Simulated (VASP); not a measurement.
Input of a VASP 6.6.1 run:

INCAR

```
  ALGO = Normal
  EDIFF = 1E-7
  EDIFFG = -0.04
  ENCUT = 600
  GGA = PE
  IBRION = 2
  ISIF = 3
  ISMEAR = 0
  LASPH = T
  LCHARG = F
  LREAL = F
  LWAVE = F
  NELM = 80
  NSW = 90
  PREC = Accurate
  SIGMA = 0.1
```

The input KPOINTS:

```
k-points
0
Gamma
  6 6 4
```

POSCAR

```
NdAgO4
1.0
    3.7033918900      0.0000000000      0.0000000000
    0.0000000000      3.7033918900      0.0000000000
    0.0000000000      0.0000000000      5.3151938900
Nd Ag O
1 1 4
Direct
    0.0000000000      0.0000000000      0.0000000000
    0.5000000000      0.5000000000      0.5000000000
    0.5000000000      0.0000000000      0.7338745000
    0.0000000000      0.5000000000      0.2661255000
    0.5000000000      0.0000000000      0.2661255000
    0.0000000000      0.5000000000      0.7338745000
```

Potentials or basis: VASP PAW PBE potentials, release 64 (Nd, Ag, O).

The run is started by

```console
$ cat potpaw_PBE.64/Nd/POTCAR potpaw_PBE.64/Ag/POTCAR potpaw_PBE.64/O/POTCAR > POTCAR
$ mpirun -np 1 vasp_std > vasp.out
```

(1) Estimate the space group after relaxing (to 0.1 Å).

(2) What does it give for the band gap on the k mesh?

(3) What does it give for the relaxed cell?

Answers

(1) P4/mmm (No. 123).

(2) zero (an odd number of electrons rules out a gap without spin polarisation).

(3) a = 3.753 Å, b = 3.753 Å, c = 5.332 Å, α = 90.00°, β = 90.00°, γ = 90.00°.

Caveat: spin-orbit coupling is left out, which moves the levels of the heavy elements; an odd number of electrons without spin polarisation forces a metal; a magnetic or distorted state may lie lower; the run has no spin polarisation; semilocal functionals describe open f shells poorly, which spoils levels, moments and volumes.

Timing: the PBE cell relaxation behind this (6 atoms in its input) took 52 min of wall time on one MPI rank of virtual AMD Turin. The host was shared with other jobs, which can slow a run.
